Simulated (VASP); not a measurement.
# MgS (Fm-3m) in VASP: vibrations by perturbation theory with PBE

Aim: the vibrations by perturbation theory of MgS with PBE.

All numbers are computed with VASP 6.6.1; they aren't measurements. Logs are shortened: lines on timing, memory, paths and dates and some standing lists are left out, and cuts for length are marked.

**1. The cell of the first run**

It takes space group Fm-3m (No. 225, cubic). The conventional cell has a = 5.230 Å, b = 5.230 Å, c = 5.230 Å, α = 90.00°, β = 90.00°, γ = 90.00°. Mg (site symmetry m-3m) has 6 S at 2.61 Å within 3.4 Å. S (site symmetry m-3m) has 6 Mg at 2.61 Å within 3.4 Å.

**2. Vibrations by perturbation theory, PBE**

File INCAR:

```
ALGO = Normal
EDIFF = 1E-8
ENCUT = 600
GGA = PE
GGA_COMPAT = False
IBRION = 8
ISIF = 2
ISMEAR = 0
LASPH = True
LCHARG = True
LEPSILON = True
LREAL = False
LWAVE = False
NELM = 120
NSW = 1
PREC = Accurate
SIGMA = 0.01
```

File KPOINTS:

```
k-points
0
Gamma
  8 8 8
```

File POSCAR:

```
MgS
1.0
    0.0000000000      2.6148774633      2.6148774633
    2.6148774633      0.0000000000      2.6148774633
    2.6148774633      2.6148774633      0.0000000000
Mg S
1 1
Direct
    0.0000000000      0.0000000000      0.0000000000
    0.5000000000      0.5000000000      0.5000000000
```

Potentials or basis: VASP PAW PBE potentials, release 64 (Mg, S).

The run is started by

```console
> cat potpaw_PBE.64/Mg/POTCAR potpaw_PBE.64/S/POTCAR > POTCAR
> mpirun -np 1 vasp_std > vasp.out
```

OUTCAR:

```text
EDIFF = 1E-8
   ENCUT = 600
   GGA = PE
   IBRION = 8
   ISIF = 2
   ISMEAR = 0
   LASPH = True
   LEPSILON = True
   LREAL = False
   NELM = 120
   NSW = 1
   PREC = Accurate

 ion  position               nearest neighbor table
   1  0.000  0.000  0.000-   2 2.61   2 2.61   2 2.61   2 2.61   2 2.61   2 2.61
   2  0.500  0.500  0.500-   1 2.61   1 2.61   1 2.61   1 2.61   1 2.61   1 2.61

  LATTYP: Found a face centered cubic cell.
 ALAT       =     5.2297549266

  Lattice vectors:

 A1 = (   0.0000000000,   2.6148774633,   2.6148774633)
 A2 = (   2.6148774633,   0.0000000000,   2.6148774633)
 A3 = (   2.6148774633,   2.6148774633,   0.0000000000)

Analysis of symmetry for initial positions (statically):
=====================================================================
 Subroutine PRICEL returns:
 Original cell was already a primitive cell.

 Routine SETGRP: Setting up the symmetry group for a
 face centered cubic supercell.

 Subroutine GETGRP returns: Found 48 space group operations
 (whereof 48 operations were pure point group operations)
 out of a pool of 48 trial point group operations.

The static configuration has the point symmetry O_h .

Analysis of symmetry for dynamics (positions and initial velocities):
=====================================================================
 Subroutine PRICEL returns:
 Original cell was already a primitive cell.

 Routine SETGRP: Setting up the symmetry group for a
 face centered cubic supercell.

 Subroutine GETGRP returns: Found 48 space group operations
 (whereof 48 operations were pure point group operations)
 out of a pool of 48 trial point group operations.

The dynamic configuration has the point symmetry O_h .

 Subroutine INISYM returns: Found 48 space group operations
 (whereof 48 operations are pure point group operations),
 and found     1 'primitive' translations

----------------------------------------------------------------------------------------

[... 497 lines left out ...]
 MACROSCOPIC STATIC DIELECTRIC TENSOR (including local field effects in DFT)
 ------------------------------------------------------
           5.410701    -0.000000    -0.000000
           0.000000     5.410701     0.000000
          -0.000000    -0.000000     5.410701
 ------------------------------------------------------

 PIEZOELECTRIC TENSOR (including local field effects)  for field in x, y, z        (e  Angst)
          XX          YY          ZZ          XY          YZ          ZX
  --------------------------------------------------------------------------------
  x     0.00000     0.00000     0.00000     0.00000     0.00000     0.00000
  y     0.00000     0.00000     0.00000     0.00000     0.00000     0.00000
  z     0.00000     0.00000     0.00000     0.00000     0.00000     0.00000

 PIEZOELECTRIC TENSOR (including local field effects)  for field in x, y, z        (C/m^2)
          XX          YY          ZZ          XY          YZ          ZX
  --------------------------------------------------------------------------------
  x     0.00000     0.00000     0.00000     0.00000     0.00000     0.00000
  y     0.00000     0.00000     0.00000     0.00000     0.00000     0.00000
  z     0.00000     0.00000     0.00000     0.00000     0.00000     0.00000

 BORN EFFECTIVE CHARGES (including local field effects) (in |e|, cummulative output)
 ---------------------------------------------------------------------------------
 ion    1
    1     2.34185     0.00000    -0.00000
    2    -0.00000     2.34185     0.00000
    3    -0.00000     0.00000     2.34185
 ion    2
    1    -2.34185    -0.00000     0.00000
    2     0.00000    -2.34185    -0.00000
    3     0.00000     0.00000    -2.34185

 INTERNAL STRAIN TENSOR FOR ION    2 for displacements in x,y,z  (eV/Angst):
          X           Y           Z          XY          YZ          ZX
  --------------------------------------------------------------------------------
  x     0.00000     0.00000     0.00000     0.00000     0.00000     0.00000
  y     0.00000     0.00000     0.00000     0.00000     0.00000     0.00000
  z     0.00000     0.00000     0.00000     0.00000     0.00000     0.00000

 SECOND DERIVATIVES (NOT SYMMETRIZED)
 ------------------------------------
               1X          1Y          1Z          2X          2Y          2Z
  1X    -2.545547    0.000000    0.000000    2.545547    0.000000    0.000000
  1Y     0.000000   -2.545547    0.000000    0.000000    2.545547    0.000000
  1Z     0.000000    0.000000   -2.545547    0.000000    0.000000    2.545547
  2X     2.542703    0.000000    0.000000   -2.542703    0.000000    0.000000
  2Y     0.000000    2.542703    0.000000    0.000000   -2.542703    0.000000
  2Z     0.000000    0.000000    2.542703    0.000000    0.000000   -2.542703

 Eigenvectors and eigenvalues of the dynamical matrix
 ----------------------------------------------------

   1 f  =    6.706476 THz    42.138030 2PiTHz  223.703951 cm-1    27.735743 meV
             X         Y         Z           dx          dy          dz
      0.000000  0.000000  0.000000     0.000000    0.754396    0.000000
      2.614877  2.614877  2.614877     0.000000   -0.656420    0.000000
[... 21 lines left out ...]
   6 f/i=    0.001856 THz     0.011663 2PiTHz    0.061920 cm-1     0.007677 meV
             X         Y         Z           dx          dy          dz
      0.000000  0.000000  0.000000     0.000000    0.000000   -0.656420
      2.614877  2.614877  2.614877     0.000000    0.000000   -0.754396

--------------------------------------------------------------------------------------------------------

 MACROSCOPIC STATIC DIELECTRIC TENSOR IONIC CONTRIBUTION
 ------------------------------------------------------
          10.908451    -0.000000    -0.000000
          -0.000000    10.908451     0.000000
          -0.000000     0.000000    10.908451
 ------------------------------------------------------

 ELASTIC MODULI CONTR FROM IONIC RELAXATION (kBar)
 Direction    XX          YY          ZZ          XY          YZ          ZX
 --------------------------------------------------------------------------------
 XX           0.0000      0.0000      0.0000      0.0000      0.0000      0.0000
 YY           0.0000      0.0000      0.0000      0.0000      0.0000      0.0000
 ZZ           0.0000      0.0000      0.0000      0.0000      0.0000      0.0000
 XY           0.0000      0.0000      0.0000      0.0000      0.0000      0.0000
 YZ           0.0000      0.0000      0.0000      0.0000      0.0000      0.0000
 ZX           0.0000      0.0000      0.0000      0.0000      0.0000      0.0000
 --------------------------------------------------------------------------------

 PIEZOELECTRIC TENSOR IONIC CONTR  for field in x, y, z        (C/m^2)
          XX          YY          ZZ          XY          YZ          ZX
  --------------------------------------------------------------------------------
  x     0.00000     0.00000     0.00000     0.00000     0.00000     0.00000
  y     0.00000     0.00000     0.00000     0.00000     0.00000     0.00000
  z     0.00000     0.00000     0.00000     0.00000     0.00000     0.00000
```

stdout:

```text
POSCAR found type information on POSCAR MgS
 POSCAR found :  2 types and       2 ions
 scaLAPACK will be used
 LDA part: xc-table for (Slater+PW92), standard interpolation
 POSCAR, INCAR and KPOINTS ok, starting setup
 FFT: planning ... GRIDC
 FFT: planning ... GRID_SOFT
 FFT: planning ... GRID
 WAVECAR not read
 entering main loop
[... 23 lines left out ...]
  Direction:   3
 dielectric tensor                  component  3 :     0.243     1.062     5.411
 Linear response DOF=           2
 Linear response progress:
 first order change of Fermi-energy  -0.39139E-04
 force on displaced ion       1 direction 1 :  -2.546   0.000   0.000
 Born effective charge ion    1 direction 1 :   2.337   0.000   0.000
 Linear response progress:
 first order change of Fermi-energy   0.10905E-02
 force on displaced ion       2 direction 1 :  -2.543   0.000   0.000
 Born effective charge ion    2 direction 1 :  -2.347   0.000   0.000
 Born effective charges drift removed
 Linear response finished
```

Run time: 3.1 min. Hardware: 1 thread of Intel Xeon 8481C, shared host; peak memory 0.23 GiB.

Results:

```yaml
Electronic_dielectric_tensor_diagonal: 5.41
Born_charges_mean_of_the_diagonal: Mg +2.34; S -2.34 e
Highest_phonon_frequency_at_Γ_LO-TO_splitting_left_out: 224 cm⁻¹
```

Phonon frequencies in cm⁻¹ (negative: imaginary):
```tsv
q point	frequencies
(0.000, 0.000, 0.000)	0 0 0 224 224 224
```

Electronic dielectric tensor:
```
5.41 0.00 0.00
0.00 5.41 0.00
0.00 0.00 5.41
```

Born effective charge tensors (e):
atom 1, Mg
```
2.34 0.00 0.00
0.00 2.34 0.00
0.00 0.00 2.34
```
atom 2, S
```
-2.34  0.00  0.00
 0.00 -2.34  0.00
 0.00  0.00 -2.34
```
